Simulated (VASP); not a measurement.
# BeTe (gw): single point with PBEsol

Crystal: BeTe (gw).

```
Be Te
1.0
    -0.01437    2.78889    2.81330
     2.78889   -0.01437    2.81330
     2.77452    2.77452    0.00000
Be Te
1 1
Cartesian
  0.0000 0.0000 -0.0038
  1.3873 1.3873 1.4104
```

| Item | Value |
| --- | --- |
| Program | VASP 6.6.1 |
| Task | single point |
| Functional | PBEsol |
| Potentials or basis | VASP PAW PBE potentials, release 64 (Be, Te) |
| Cutoff | 600 eV |
| k mesh | 4 × 4 × 4 |
| Occupations | gaussian, width 0.01 eV |
| Spin | no spin polarisation |

| Quantity | Value |
| --- | --- |
| Pressure | 1.1 GPa |
| Band gap on the k mesh | 1.71 eV, indirect (least direct gap 3.45 eV) |

Forces on the atoms (eV/Å):
```
Be   0.000  0.000  0.002
Te   0.000  0.000 -0.002
```

Stress tensor (GPa, compression positive):
```
1.28 0.54 0.00
0.54 1.28 0.00
0.00 0.00 0.74
```

Levels at points of the mesh, in eV from the valence-band top:
```csv
k point,band 1,band 2,band 3,band 4,band 5,band 6,band 7,band 8,band 9
"(0.00, 0.00, 0.00)",-12.53,-0.10,-0.09,0.00,3.45,3.50,3.55,3.83,8.15
"(0.50, 0.00, 0.00)",-11.14,-5.78,-1.26,-1.15,3.05,4.45,4.54,7.61,10.83
"(0.50, 0.50, 0.00)",-10.64,-5.34,-2.82,-2.70,1.76,2.57,9.73,9.79,11.51
"(0.00, 0.00, 0.50)",-11.11,-5.77,-1.28,-1.24,2.97,4.44,4.46,7.56,10.85
"(0.50, 0.00, 0.50)",-10.60,-5.29,-2.83,-2.82,1.71,2.49,9.74,9.78,11.57
```

It used 29 s of CPU time on 1 thread of AMD EPYC 7R13 Processor (Zen 3) (shared host).

Caveat: the k points lie up to 0.49 Å⁻¹ apart; the PAW data sets were made with another functional, which shifts forces and pressure a little; spin-orbit coupling is left out, which moves the levels of the heavy elements. A k mesh can miss the band edges.
